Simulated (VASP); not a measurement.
# CsH (zincblende type) (F-43m) in VASP: electric field gradients with PBE

Aim: the electric field gradients of CsH (zincblende type) with PBE.

All numbers are computed with VASP 6.6.1; they aren't measurements. Logs are shortened: lines on timing, memory, paths and dates and some standing lists are left out, and cuts for length are marked.

### 1 The cell of the first run

The structure is cubic, space group F-43m (No. 216). Conventional cell: a = 7.000 Å, b = 7.000 Å, c = 7.000 Å, α = 90.00°, β = 90.00°, γ = 90.00°. Within 4.0 Å of Cs (site symmetry -43m) lie 4 H at 3.03 Å. H (site symmetry -43m) has 4 Cs at 3.03 Å within 4.0 Å.

### 2 Electric field gradients, PBE

The input, INCAR:

```
ALGO = Normal
EDIFF = 1E-8
ENCUT = 400
GGA = PE
GGA_COMPAT = False
ISIF = 2
ISMEAR = -1
LASPH = True
LCHARG = False
LEFG = True
LREAL = False
LWAVE = False
NBANDS = 12
NELM = 120
PREC = Accurate
SIGMA = 0.05
```

The input, KPOINTS:

```
k-points
0
Gamma
  11 11 11
```

The input, POSCAR:

```
CsH
1.0
    0.0000000000      3.4997807797      3.4997807797
    3.4997807797      0.0000000000      3.4997807797
    3.4997807797      3.4997807797      0.0000000000
Cs H
1 1
Direct
    0.0000000000      0.0000000000      0.0000000000
    0.2500000000      0.2500000000      0.2500000000
```

Potentials or basis: VASP PAW PBE potentials, release 64 (Cs_sv, H).

Run with:

```
$ cat potpaw_PBE.64/Cs_sv/POTCAR potpaw_PBE.64/H/POTCAR > POTCAR
$ mpirun -np 1 vasp_std > vasp.out
```

OUTCAR:

```text
EDIFF = 1E-8
   ENCUT = 400
   GGA = PE
   ISIF = 2
   ISMEAR = -1
   LASPH = True
   LREAL = False
   NELM = 120
   PREC = Accurate

 ion  position               nearest neighbor table
   1  0.000  0.000  0.000-
   2  0.250  0.250  0.250-

  LATTYP: Found a face centered cubic cell.
 ALAT       =     6.9995615594

  Lattice vectors:

 A1 = (   0.0000000000,   3.4997807797,   3.4997807797)
 A2 = (   3.4997807797,   0.0000000000,   3.4997807797)
 A3 = (   3.4997807797,   3.4997807797,   0.0000000000)

Analysis of symmetry for initial positions (statically):
=====================================================================
 Subroutine PRICEL returns:
 Original cell was already a primitive cell.

 Routine SETGRP: Setting up the symmetry group for a
 face centered cubic supercell.

 Subroutine GETGRP returns: Found 24 space group operations
 (whereof 24 operations were pure point group operations)
 out of a pool of 48 trial point group operations.

The static configuration has the point symmetry T_d .

Analysis of symmetry for dynamics (positions and initial velocities):
=====================================================================
 Subroutine PRICEL returns:
 Original cell was already a primitive cell.

 Routine SETGRP: Setting up the symmetry group for a
 face centered cubic supercell.

 Subroutine GETGRP returns: Found 24 space group operations
 (whereof 24 operations were pure point group operations)
 out of a pool of 48 trial point group operations.

The dynamic configuration has the point symmetry T_d .

 Subroutine INISYM returns: Found 24 space group operations
 (whereof 24 operations are pure point group operations),
 and found     1 'primitive' translations

----------------------------------------------------------------------------------------

                                     Primitive cell

  volume of cell :      85.7339

  direct lattice vectors                    reciprocal lattice vectors
     0.000000000  3.499780780  3.499780780    -0.142866091  0.142866091  0.142866091
     3.499780780  0.000000000  3.499780780     0.142866091 -0.142866091  0.142866091
     3.499780780  3.499780780  0.000000000     0.142866091  0.142866091 -0.142866091

  length of vectors
     4.949437444  4.949437444  4.949437444     0.247451329  0.247451329  0.247451329

  position of ions in fractional coordinates (direct lattice)
     0.000000000  0.000000000  0.000000000
     0.250000000  0.250000000  0.250000000

  ion indices of the primitive-cell ions
   primitive index   ion index
                 1           1
                 2           2

----------------------------------------------------------------------------------------

 KPOINTS: k-points

Automatic generation of k-mesh.
 Grid dimensions read from file:
 generate k-points for:   11   11   11

 Generating k-lattice:

  Cartesian coordinates                     Fractional coordinates (reciprocal lattice)
    -0.012987826  0.012987826  0.012987826     0.090909091  0.000000000  0.000000000
     0.012987826 -0.012987826  0.012987826     0.000000000  0.090909091  0.000000000
     0.012987826  0.012987826 -0.012987826     0.000000000  0.000000000  0.090909091

  Length of vectors
     0.022495575  0.022495575  0.022495575

  Shift w.r.t. Gamma in fractional coordinates (k-lattice)
     0.000000000  0.000000000  0.000000000

 Subroutine IBZKPT returns following result:
 ===========================================

 Found     56 irreducible k-points:

 Following reciprocal coordinates:
            Coordinates               Weight
  0.000000  0.000000  0.000000      1.000000
  0.090909  0.000000  0.000000      8.000000
  0.181818  0.000000  0.000000      8.000000
  0.272727  0.000000  0.000000      8.000000
  0.363636  0.000000  0.000000      8.000000
  0.454545  0.000000  0.000000      8.000000
[... 16 lines left out ...]
 -0.272727  0.181818  0.000000     24.000000
 -0.181818  0.181818  0.000000     12.000000
 [... further k-points ...]
   k-points           NKPTS =     56   k-points in BZ     NKDIM =     56   number of bands    NBANDS=     12
   number of dos      NEDOS =    301   number of ions     NIONS =      2
   total plane-waves  NPLWV =  32768
   dimension x,y,z NGX =    32 NGY =   32 NGZ =   32
   dimension x,y,z NGXF=    64 NGYF=   64 NGZF=   64
   ions per type =               1   1
   NGX,Y,Z   is equivalent  to a cutoff of  10.75, 10.75, 10.75 a.u.
   NGXF,Y,Z  is equivalent  to a cutoff of  21.50, 21.50, 21.50 a.u.
 SYSTEM =  unknown system
   PREC   = accura    normal or accurate (medium, high low for compatibility)
   ISTART =      0    job   : 0-new  1-cont  2-samecut
   ICHARG =      2    charge: 1-file 2-atom 10-const
   ISPIN  =      1    spin polarized calculation?
   LNONCOLLINEAR =      F non collinear calculations
   LSORBIT =      F    spin-orbit coupling
   LASPH  =      T    aspherical Exc in radial PAW
   ENCUT  =  400.0 eV  29.40 Ry    5.42 a.u.   8.07  8.07  8.07*2*pi/ulx,y,z
   NELM   =    120;   NELMIN=  2; NELMDL= -5     # of ELM steps
   EDIFF  = 0.1E-07   stopping-criterion for ELM
   LREAL  =      F    real-space projection
   EDIFFG = 0.1E-06   stopping-criterion for IOM
   NSW    =      0    number of steps for IOM
   IBRION =     -1    ionic relax: 0-MD 1-quasi-New 2-CG
   NFREE  =      0    steps in history (QN), initial steepest desc. (CG)
   ISIF   =      2    stress and relaxation
   ISYM   =      2    0-nonsym 1-usesym 2-fastsym
   POTIM  = 0.5000    time-step for ionic-motion
   TEBEG  =    0.0;   TEEND  =   0.0 temperature during run
   PSTRESS=    0.0 pullay stress
   NELECT =      10.0000    total number of electrons
   NUPDOWN=      -1.0000    fix difference up-down
   EMIN   =  10.00;   EMAX   =-10.00  energy-range for DOS
   EFERMI =   0.00;   METHOD = LEGACY
   ISMEAR =    -1;   SIGMA  =   0.05  broadening in eV -4-tet -1-fermi 0-gaus
   EFERMI_NEDOS =   21; number of points for ismear=-14 and -15
   IALGO  =     38    algorithm
   IMIX   =      4    mixing-type and parameters
     AMIX     =   0.40;   BMIX     =  1.00
     AMIX_MAG =   1.60;   BMIX_MAG =  1.00
  volume/ion in A,a.u.               =      42.87       289.28
  Fermi-wavevector in a.u.,A,eV,Ry     =   0.799878  1.511551  8.705083  0.639806
  Thomas-Fermi vector in A             =   1.907067
   LORBIT       =      0    0 simple, 1 ext, 2 COOP (PROOUT), +10 PAW based schemes
   GGA     = PE    functional components
   LHFCALC =     F    Hartree Fock is set to
   AEXX    =    0.0000 exact exchange contribution
   IVDW    =     0    specifies the selected vdW correction
   LEPSILON=     F    determine dielectric tensor
   LRPA    =     F    only Hartree local field effects (RPA)
 non-spin polarized calculation
  energy-cutoff  :      400.00
  volume of cell :       85.73
 maximum number of plane-waves:      1584
   NGX = 17   NGY = 17   NGZ = 17

 number of electron      10.0000003 magnetization

 Free energy of the ion-electron system (eV)
  ---------------------------------------------------
  ext. energy  EPLUGINS =         0.00000000
  ---------------------------------------------------
  free energy    TOTEN  =        -4.44221692 eV

  energy without entropy =       -4.44221692  energy(sigma->0) =       -4.44221692

 E-fermi :   0.1041     XC(G=0):  -6.0398

 val. band max:       -1.0154240604   @ k =  -0.2727   0.4545   0.1818
 cond. band min:       1.8700039043   @ k =   0.4545   0.4545   0.0000
 fundamental gap:      2.8854279648
 Fermi energy:         0.1041037970

 k-point     1 :       0.0000    0.0000    0.0000
  band No.  band energies     occupation
      1     -22.1365      2.00000
      2      -8.8131      2.00000
      3      -8.8131      2.00000
      4      -8.8131      2.00000
      5      -2.0597      2.00000
      6       3.1983      0.00000
      7       4.0662      0.00000
      8       4.0662      0.00000
      9       4.0662      0.00000
     10       5.6122      0.00000
     11       5.6122      0.00000
     12       8.9884      0.00000
[... 331 lines left out ...]
 k-point    24 :      -0.1818    0.1818    0.0000
  band No.  band energies     occupation
      1     -22.1199      2.00000
      2      -9.0352      2.00000
      3      -8.8995      2.00000
      4      -8.8367      2.00000
      5      -1.4742      2.00000
      6       2.2976      0.00000
      7       3.8575      0.00000
      8       4.5997      0.00000
      9       4.8241      0.00000
     10       5.9052      0.00000
     11       6.3955      0.00000
     12       8.3554      0.00000

 [... further k-points ...]

------------------------ aborting loop because EDIFF is reached ----------------------------------------

  FORCE on cell =-STRESS in cart. coord.  units (eV):
  Direction    XX          YY          ZZ          XY          YZ          ZX
  --------------------------------------------------------------------------------------
  -------------------------------------------------------------------------------------
  Total       -0.0405658     -0.0405658     -0.0405658      0.0000000      0.0000000      0.0000000
  in kB       -0.7580846     -0.7580846     -0.7580846      0.0000000      0.0000000      0.0000000
  external PRESSURE =      -0.7580846 kB  Pullay stress =       0.0000000 kB

 VOLUME and BASIS-vectors are now :
 -----------------------------------------------------------------------------
  energy-cutoff  :      400.00
  volume of cell :       85.73
      direct lattice vectors                 reciprocal lattice vectors
     0.000000000  3.499780780  3.499780780    -0.142866091  0.142866091  0.142866091
     3.499780780  0.000000000  3.499780780     0.142866091 -0.142866091  0.142866091
     3.499780780  3.499780780  0.000000000     0.142866091  0.142866091 -0.142866091

 POSITION                                       TOTAL-FORCE (eV/Angst)
 -----------------------------------------------------------------------------------
      0.00000      0.00000      0.00000        -0.000000     -0.000000     -0.000000
      1.74989      1.74989      1.74989         0.000000      0.000000      0.000000
 -----------------------------------------------------------------------------------
    total drift:                                0.000000      0.000000      0.000000

  FREE ENERGIE OF THE ION-ELECTRON SYSTEM (eV)
  ---------------------------------------------------
  free  energy   TOTEN  =        -4.4422169210 eV

  energy  without entropy=       -4.4422169210  energy(sigma->0) =       -4.44221692

 Electric field gradients (V/A^2)
---------------------------------------------------------------------
 ion       V_xx      V_yy      V_zz      V_xy      V_xz      V_yz
---------------------------------------------------------------------
   1       0.000    -0.000    -0.000    -0.001    -0.001    -0.001
   2      -0.000    -0.000     0.000     0.002     0.002     0.002
---------------------------------------------------------------------

 Electric field gradients after diagonalization (V/A^2)
 (convention: |V_zz| > |V_xx| > |V_yy|)
----------------------------------------------------------------------
 ion       V_xx      V_yy      V_zz     asymmetry (V_yy - V_xx)/ V_zz
----------------------------------------------------------------------
   1       0.001     0.001    -0.002       0.000
   2      -0.002    -0.002     0.005       0.000
----------------------------------------------------------------------

           NMR quadrupolar parameters

 Cq : quadrupolar parameter    Cq=e*Q*V_zz/h
 eta: asymmetry parameters     (V_yy - V_xx)/ V_zz
 Q  : nuclear electric quadrupole moment in mb (millibarn)
----------------------------------------------------------------------
 ion       Cq(MHz)       eta       Q (mb)
----------------------------------------------------------------------
   1      -0.000       0.000       1.000
   2       0.000       0.000       1.000
----------------------------------------------------------------------
```

Run time: 31 s. Hardware: 1 thread of Intel Xeon 8481C, shared host; peak memory 0.19 GiB.

What came out:

| Property | Result |
| --- | --- |
| Free energy | -4.4422 eV |
| Pressure | -0.1 GPa |
| Band gap on the k mesh | 2.89 eV (least direct gap 2.93 eV) |
| Largest electric field gradient by atom | under 0.05 V/Å² on every atom |

Caveat: spin-orbit coupling is left out, which moves the levels of the heavy elements; an odd mesh through Γ misses points on the zone boundary, where band edges can lie.
